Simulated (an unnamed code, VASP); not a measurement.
**Te2Mo: VASP beside the unnamed code**

```
Mo Te
1.0
     3.63259    0.00000    0.00000
    -1.81629    3.14591    0.00000
     0.00000    0.00000   31.53418
Mo Te
1 2
Direct
  0.33333 0.66667 0.28540
  0.66667 0.33333 0.34136
  0.66667 0.33333 0.22945
```

Change from the starting cell: hydrostatic strain +2.0%.

Alike in both runs: task single point; functional r2SCAN; k mesh 12 × 12 × 1; no spin polarisation.

|  | VASP | unnamed code |
| --- | --- | --- |
| version | VASP 6.6.1 | unnamed code |
| potentials or method | VASP PAW PBE potentials, release 64 (Mo_sv, Te) | plane waves, PAW |
| plane-wave cutoff (eV) | 520 | 500 |
| occupations | gaussian, width 0.01 eV | fixed |
| valence electrons in the cell | 26 | 46 |

The unnamed code gave:

- gap on the k mesh at the Fermi level (eV): 0.97
- rms of the force components (eV/Å): 0.001

Which values does VASP return?

gap on the k mesh at the Fermi level (eV): 0.97; rms of the force components (eV/Å): 0.014.

VASP's potentials were made for PBE, not for r2SCAN. Atom by atom the forces differ by 0.013 eV/Å (rms over components). VASP's potentials hold 26 valence electrons a cell and the unnamed code's 46, so a difference there can come from the potentials and not from the codes.

Neither program's run includes spin-orbit coupling.

Cost of the runs:

|  | VASP | unnamed code |
| --- | --- | --- |
| wall time | not given | 20 s |
| run on | 1 core | 2 threads |
| processor | Intel Xeon Platinum 8488C (Sapphire Rapids) | AMD EPYC 7R13 (Zen 3) |
| launch command | `mpirun -np 1 vasp_std > vasp.out` | `dft run input.yaml --threads 2 --pin off --max-ram 29491MiB --backend cpu --events-out ev --progress --plain --runs-dir out` |

Each time is that of a single run on a host shared with other jobs, which can slow it. A time includes anything else that the run computed. The unnamed code was a development build.
